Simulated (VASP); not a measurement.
Set up this calculation in VASP 6.6.1, as the native input.

```
Task                   : single point
Functional             : PBE
Potentials or basis    : VASP PAW PBE potentials, release 64 (Al, B, P)
Cutoff                 : 500 eV
k mesh                 : 6 × 6 × 1
Occupations            : gaussian, width 0.1 eV
Spin                   : no spin polarisation
Dipole correction      : no
Further INCAR settings : ALGO = Normal; EDIFF = 1e-06; NBANDS = 36
```

The structure of AlB5P6 lies in POSCAR:

```
AlB5P6
1.0
    3.2957412160      0.0000000028      0.0000000000
   -1.6478706104      2.8541956160      0.0000000000
    0.0000000000      0.0000000000     16.6233590567
Al B P
1 5 6
Direct
    0.0000000000      0.0000000000      0.4962310906
    0.0000000000      0.0000000000     -0.0006338529
    0.3333333333      0.6666666667      0.8421269367
    0.6666666667      0.3333333333      0.6854589599
    0.3333333333      0.6666666667      0.3137827392
    0.6666666667      0.3333333333      0.1564795498
    0.0000000000      0.0000000000      0.8807716423
    0.3333333333      0.6666666667      0.7234956952
    0.6666666667      0.3333333333      0.5668066241
    0.0000000000      0.0000000000      0.3525653015
    0.3333333333      0.6666666667      0.1949805459
    0.6666666667      0.3333333333      0.0379347676
```

One way to write it, as run:

INCAR

```
  PREC = Accurate
  ENCUT = 500
  EDIFF = 1E-6
  ISMEAR = 0
  SIGMA = 0.1
  LREAL = F
  LASPH = T
  NELM = 120
  ALGO = Normal
  ISIF = 2
  LWAVE = F
  LCHARG = F
  GGA = PE
  NBANDS = 36
  GGA_COMPAT = F
```

KPOINTS

```
regular mesh
0
Gamma
  6 6 1
```

Potentials or basis: VASP PAW PBE potentials, release 64 (Al, B, P).

Command:

```sh
$ cat potpaw_PBE.64/Al/POTCAR potpaw_PBE.64/B/POTCAR potpaw_PBE.64/P/POTCAR > POTCAR
$ mpirun -np 1 vasp_std > vasp.out
```

It gave:

| Quantity | Value |
| --- | --- |
| Pressure | -0.2 GPa |
| Largest force | 0.009 eV/Å |
| Band gap on the k mesh | zero (bands 24 and 25 overlap by 0.43 eV) |

Caveat: the k points lie up to 0.38 Å⁻¹ apart; semilocal functionals underestimate gaps, and a narrow one can read as zero.

It took 84 s on 1 thread of Intel Xeon 8259CL, with other jobs on the host, peak memory 0.26 GiB.
